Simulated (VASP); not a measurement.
# TaN (P6/mmm) in VASP: notebook, part 2 of 2

VASP 6.6.1. The steps go on from the part before.

**4. Single point, RPBE+D4, collinear spin (11.03 Å³/atom)**

This run uses another cell than the first one, of 11.03 Å³/atom.

INCAR reads:

```
ALGO     = Normal         # electronic algorithm
EDIFF    = 1E-6           # SCF threshold, eV
ENCUT    = 700            # plane-wave cutoff, eV
GGA      = RP             # functional
GGA_COMPAT= False        
ISIF     = 2              # what is computed and relaxed
ISMEAR   = 0              # smearing method
ISPIN    = 2              # spin polarisation
IVDW     = 13             # dispersion correction
LASPH    = True           # aspherical terms in the spheres
LCHARG   = False          # write CHGCAR
LMAXMIX  = 4              # l up to which the mixer works
LORBIT   = 11             # projections on sites
LREAL    = False          # projectors in reciprocal space
LWAVE    = False          # write WAVECAR
MAGMOM   = 0.05 -0.05 -0.05 0 0 0 # initial moments
NBANDS   = 40             # bands
NELM     = 200            # most SCF steps
PREC     = Accurate       # precision mode
SIGMA    = 0.05           # smearing width, eV
```

KPOINTS reads:

```
k-points
0
Gamma
  6 6 8
```

POSCAR reads:

```
TaN
1.0
    5.1388335286      0.0000000000      0.0000000000
   -2.5694167643      4.4503603816      0.0000000000
    0.0000000000      0.0000000000      2.8948601161
Ta N
3 3
Direct
    0.0000000000      0.0000000000      0.0000000000
    0.3333333333      0.6666666667      0.5000000000
    0.6666666667      0.3333333333      0.5000000000
    0.5000000000      0.0000000000      0.0000000000
    0.5000000000      0.5000000000      0.0000000000
    0.0000000000      0.5000000000      0.0000000000
```

Potentials or basis: VASP PAW PBE potentials, release 64 (Ta_sv_GW, N).

Started as:

```bash
$ cat potpaw_PBE.64/Ta_sv_GW/POTCAR potpaw_PBE.64/N/POTCAR > POTCAR
$ mpirun -np 1 vasp_std > vasp.out
```

OUTCAR:

```text
EDIFF = 1E-6
   ENCUT = 700
   GGA = RP
   ISIF = 2
   ISMEAR = 0
   ISPIN = 2
   IVDW = 13
   LASPH = True
   LORBIT = 11
   LREAL = False
   NELM = 200
   PREC = Accurate

 ion  position               nearest neighbor table
   1  0.000  0.000  0.000-   2 3.30   3 3.30   2 3.30   3 3.30   3 3.30   3 3.30   2 3.30   2 3.30
                             3 3.30   3 3.30   2 3.30   2 3.30
   2  0.333  0.667  0.500-   6 2.07   6 2.07   4 2.07   4 2.07   5 2.07   5 2.07   3 2.97   3 2.97
                             3 2.97   1 3.30   1 3.30   1 3.30   1 3.30   1 3.30   1 3.30
   3  0.667  0.333  0.500-   6 2.07   6 2.07   4 2.07   4 2.07   5 2.07   5 2.07   2 2.97   2 2.97
                             2 2.97   1 3.30   1 3.30   1 3.30   1 3.30   1 3.30   1 3.30
   4  0.500  0.000  0.000-   2 2.07   3 2.07   2 2.07   3 2.07
   5  0.500  0.500  0.000-   2 2.07   3 2.07   2 2.07   3 2.07
   6  0.000  0.500  0.000-   2 2.07   3 2.07   2 2.07   3 2.07

  LATTYP: Found a hexagonal cell.
 ALAT       =     5.1388335286
 C/A-ratio  =     0.5633301994

  Lattice vectors:

 A1 = (   5.1388335286,   0.0000000000,   0.0000000000)
 A2 = (  -2.5694167643,   4.4503603816,   0.0000000000)
 A3 = (   0.0000000000,   0.0000000000,   2.8948601161)

Analysis of symmetry for initial positions (statically):
=====================================================================
 Subroutine PRICEL returns:
 Original cell was already a primitive cell.

 Routine SETGRP: Setting up the symmetry group for a
 hexagonal supercell.

 Subroutine GETGRP returns: Found 24 space group operations
 (whereof 24 operations were pure point group operations)
 out of a pool of 24 trial point group operations.

The static configuration has the point symmetry D_6h.

Analysis of symmetry for dynamics (positions and initial velocities):
=====================================================================
 Subroutine PRICEL returns:
 Original cell was already a primitive cell.

 Routine SETGRP: Setting up the symmetry group for a
 hexagonal supercell.

[... 1193 lines left out ...]

 [... further k-points ...]

 spin component 2

 k-point     1 :       0.0000    0.0000    0.0000
  band No.  band energies     occupation
      1     -56.6440      1.00000
      2     -56.5896      1.00000
      3     -56.3383      1.00000
      4     -23.5303      1.00000
      5     -23.5302      1.00000
      6     -23.1249      1.00000
[... 997 lines left out ...]
     38      18.7648      0.00000
     39      19.6081      0.00000

 [... further k-points ...]

 [bands above 39 left out]

------------------------ aborting loop because EDIFF is reached ----------------------------------------

  DFT-D4 for vdW energy calculation

  Edisp (eV):   -3.67294

  FORCE on cell =-STRESS in cart. coord.  units (eV):
  Direction    XX          YY          ZZ          XY          YZ          ZX
  --------------------------------------------------------------------------------------
  -------------------------------------------------------------------------------------
  Total       5.24020     5.24020     5.36677     0.00000     0.00000     0.00000
  in kB     126.81513   126.81513   129.87819     0.00000     0.00000     0.00000
  external pressure =      127.84 kB  Pullay stress =        0.00 kB

 VOLUME and BASIS-vectors are now :
 -----------------------------------------------------------------------------
  energy-cutoff  :      700.00
  volume of cell :       66.20
      direct lattice vectors                 reciprocal lattice vectors
     5.138833529  0.000000000  0.000000000     0.194596691  0.112350452  0.000000000
    -2.569416764  4.450360382  0.000000000     0.000000000  0.224700904  0.000000000
     0.000000000  0.000000000  2.894860116     0.000000000  0.000000000  0.345439835

 POSITION                                       TOTAL-FORCE (eV/Angst)
 -----------------------------------------------------------------------------------
      0.00000      0.00000      0.00000        -0.000000      0.000000      0.000000
     -0.00000      2.96691      1.44743        -0.000000      0.000000      0.000000
      2.56942      1.48345      1.44743         0.000000     -0.000000      0.000000
      2.56942      0.00000      0.00000        -0.000000      0.000000      0.000000
      1.28471      2.22518      0.00000        -0.000000      0.000000      0.000000
     -1.28471      2.22518      0.00000        -0.000000      0.000000      0.000000
 -----------------------------------------------------------------------------------
    total drift:                               -0.000000      0.000000     -0.000000

  FREE ENERGIE OF THE ION-ELECTRON SYSTEM (eV)
  ---------------------------------------------------
  free  energy   TOTEN  =       -72.6199577025 eV

  energy  without entropy=      -72.6187463229  energy(sigma->0) =      -72.61935201

 total charge

# of ion       s       p       d       f       tot
--------------------------------------------------
    1        2.809   6.021   2.214   0.036  11.081
    2        2.919   6.088   2.387   0.195  11.590
    3        2.919   6.088   2.387   0.195  11.590
    4        1.256   2.565   0.000   0.000   3.821
    5        1.256   2.565   0.000   0.000   3.821
    6        1.256   2.565   0.000   0.000   3.821
--------------------------------------------------
tot         12.416  25.894   6.989   0.426  45.724

 magnetization (x)

# of ion       s       p       d       f       tot
--------------------------------------------------
    1        0.000  -0.000   0.000   0.000   0.000
    2        0.000   0.000  -0.000   0.000   0.000
    3        0.000   0.000  -0.000   0.000   0.000
    4        0.000   0.000   0.000   0.000   0.000
    5        0.000   0.000   0.000   0.000   0.000
    6        0.000   0.000   0.000   0.000   0.000
--------------------------------------------------
tot          0.000   0.000  -0.000   0.000   0.000
```

stdout:

```text
POSCAR found type information on POSCAR TaN
 POSCAR found :  2 types and       6 ions
 scaLAPACK will be used
 -----------------------------------------------------------------------------
|                                                                             |
|                                                                             |
|     You enforced a specific xc type in the INCAR file but a different       |
|     I HOPE YOU KNOW WHAT YOU ARE DOING!                                     |
|                                                                             |
 -----------------------------------------------------------------------------

 LDA part: xc-table for (Slater+PW92), standard interpolation
 POSCAR, INCAR and KPOINTS ok, starting setup
 FFT: planning ... GRIDC
 FFT: planning ... GRID_SOFT
 FFT: planning ... GRID
 WAVECAR not read
 entering main loop
```

It took 12 min on 1 thread of AMD EPYC 7R43 (Zen 3), shared host; peak memory 0.4 GiB.

Results:

| Quantity | Value |
| --- | --- |
| Free energy | -72.6200 eV |
| Pressure | 12.8 GPa |
| Band gap on the k mesh | zero (filled and empty bands overlap) |
| Net moment | 0.00 μB per cell |
| Valence electrons inside the program's atomic spheres | Ta 11.08, 11.59 (each value once); N 3.82 |
| Dispersion energy per atom | -0.612 eV |

Stress tensor (GPa, compression positive):
```
12.68  0.00  0.00
 0.00 12.68  0.00
 0.00  0.00 12.99
```

Levels at points of the mesh, in eV from the Fermi level:
Spin up:
| k point | band 25 | band 26 | band 27 | band 28 | band 29 | band 30 |
| --- | --- | --- | --- | --- | --- | --- |
| (0.00, 0.00, 0.00) | -2.59 | -2.09 | -1.27 | -1.27 | 0.80 | 0.80 |
| (0.50, 0.00, 0.00) | -2.95 | -1.73 | -0.67 | 1.42 | 1.90 | 1.91 |
| (0.00, 0.00, 0.50) | -3.18 | -2.02 | 0.92 | 0.92 | 1.41 | 1.92 |
| (0.50, 0.00, 0.50) | -3.24 | -2.23 | -1.28 | 1.09 | 1.44 | 3.16 |
Spin down:
| k point | band 24 | band 25 | band 26 | band 27 | band 28 | band 29 | band 30 | band 31 |
| --- | --- | --- | --- | --- | --- | --- | --- | --- |
| (0.00, 0.00, 0.00) | -3.06 | -2.59 | -2.09 | -1.27 | -1.27 | 0.80 | 0.80 | 1.38 |
| (0.50, 0.00, 0.00) | -3.53 | -2.95 | -1.73 | -0.67 | 1.42 | 1.90 | 1.91 | 2.31 |
| (0.00, 0.00, 0.50) | -3.18 | -3.18 | -2.02 | 0.92 | 0.92 | 1.41 | 1.92 | 2.65 |
| (0.50, 0.00, 0.50) | -3.50 | -3.24 | -2.23 | -1.28 | 1.09 | 1.44 | 3.16 | 3.56 |

Caveat: the cell stands under pressure; the PAW data sets were made with another functional, which shifts forces and pressure a little; spin-orbit coupling is left out, which moves the levels of the heavy elements.

**5. Single point, PBEsol+D3(BJ), collinear spin (10.94 Å³/atom)**

This run uses another cell than the first one, of 10.94 Å³/atom.

INCAR reads:

```
PREC = Accurate
ENCUT = 700
EDIFF = 1E-6
ISMEAR = 0
SIGMA = 0.05
LREAL = False
LASPH = True
NELM = 200
ALGO = Normal
ISIF = 2
LWAVE = False
LCHARG = False
ISPIN = 2
MAGMOM = 0.05 -0.05 -0.05 0 0 0
LORBIT = 11
LMAXMIX = 4
GGA = PS
IVDW = 12
NBANDS = 40
GGA_COMPAT = False
```

KPOINTS reads:

```
regular mesh
0
Gamma
  6 6 8
```

Edit POSCAR of step 4 so:

```diff
@@ -2,5 +2,5 @@
 1.0
-    5.1388335286      0.0000000000      0.0000000000
-   -2.5694167643      4.4503603816      0.0000000000
-    0.0000000000      0.0000000000      2.8948601161
+    5.1170781376      0.0000000000      0.0000000000
+   -2.5585390688      4.4315196603      0.0000000000
+    0.0000000000      0.0000000000      2.8937022294
 Ta N
```

Started as:

```bash
$ cat potpaw_PBE.64/Ta_sv_GW/POTCAR potpaw_PBE.64/N/POTCAR > POTCAR
$ mpirun -np 1 vasp_std > vasp.out
```

It took 7.4 min on 1 thread of Intel Xeon Platinum 8259CL at 2.50GHz (Skylake/Cascade Lake), shared host; peak memory 0.44 GiB.

The run converged. Its results:

* Free energy: -78.9760 eV
* Pressure: 5.4 GPa
* Band gap on the k mesh: zero (filled and empty bands overlap)
* Net moment: 0.00 μB per cell
* Valence electrons inside the program's atomic spheres: Ta 11.45, 12.00 (each value once); N 3.79
* Dispersion energy per atom: -0.452 eV

Stress tensor (GPa, compression positive):
```
5.26 0.00 0.00
0.00 5.26 0.00
0.00 0.00 5.68
```

Levels at points of the mesh, in eV from the Fermi level:
Spin up:
| k point | band 25 | band 26 | band 27 | band 28 | band 29 | band 30 |
| --- | --- | --- | --- | --- | --- | --- |
| (0.00, 0.00, 0.00) | -2.55 | -2.08 | -1.32 | -1.32 | 0.75 | 0.75 |
| (0.50, 0.00, 0.00) | -2.88 | -1.72 | -0.66 | 1.44 | 1.89 | 1.91 |
| (0.00, 0.00, 0.50) | -3.14 | -1.98 | 0.91 | 0.91 | 1.43 | 1.89 |
| (0.50, 0.00, 0.50) | -3.25 | -2.24 | -1.25 | 1.11 | 1.44 | 3.16 |
Spin down:
| k point | band 24 | band 25 | band 26 | band 27 | band 28 | band 29 | band 30 | band 31 |
| --- | --- | --- | --- | --- | --- | --- | --- | --- |
| (0.00, 0.00, 0.00) | -2.99 | -2.55 | -2.08 | -1.32 | -1.32 | 0.75 | 0.75 | 1.39 |
| (0.50, 0.00, 0.00) | -3.52 | -2.88 | -1.72 | -0.66 | 1.44 | 1.89 | 1.91 | 2.33 |
| (0.00, 0.00, 0.50) | -3.14 | -3.14 | -1.98 | 0.91 | 0.91 | 1.43 | 1.89 | 2.72 |
| (0.50, 0.00, 0.50) | -3.49 | -3.25 | -2.24 | -1.25 | 1.11 | 1.44 | 3.16 | 3.57 |

Caveat: the cell stands under pressure; the PAW data sets were made with another functional, which shifts forces and pressure a little; spin-orbit coupling is left out, which moves the levels of the heavy elements.

**6. Summary**

| task | level | potentials or basis | cell | cutoff (eV) | gap on the mesh (eV) | pressure (GPa) | moment (μB) |
| --- | --- | --- | --- | --- | --- | --- | --- |
| relaxation of shape and atoms at fixed volume | PBEsol | VASP PAW PBE potentials, release 64 (Ta_pv, N) | relaxed from a = 5.203, b = 5.203, c = 2.904 Å, angles 90.0, 90.0, 120.0°, 6 atoms | 600 | none | 0.8 | 0.00 |
| relaxation of shape and atoms at fixed volume | RPBE+D4 | VASP PAW PBE potentials, release 64 (Ta_pv, N) | relaxed from a = 5.180, b = 5.180, c = 2.913 Å, angles 90.0, 90.0, 120.0°, 6 atoms | 600 | none | 6.2 | 0.00 |
| single point | RPBE+D4 | VASP PAW PBE potentials, release 64 (Ta_sv_GW, N) | a = 5.139, b = 5.139, c = 2.895 Å, angles 90.0, 90.0, 120.0°, 6 atoms | 700 | none | 12.8 | 0.00 |
| single point | PBEsol+D3(BJ) | VASP PAW PBE potentials, release 64 (Ta_sv_GW, N) | a = 5.117, b = 5.117, c = 2.894 Å, angles 90.0, 90.0, 120.0°, 6 atoms | 700 | none | 5.4 | 0.00 |

Alike in all rows: spin collinear; k mesh 6 × 6 × 8; smearing gaussian 0.05 eV.

Caveats: the PAW data sets were made with another functional, which shifts forces and pressure a little; spin-orbit coupling is left out, which moves the levels of the heavy elements; the cell stands under pressure (at least some runs).

Total energies depend on the potentials used, so only differences within one code and one set of settings carry meaning.
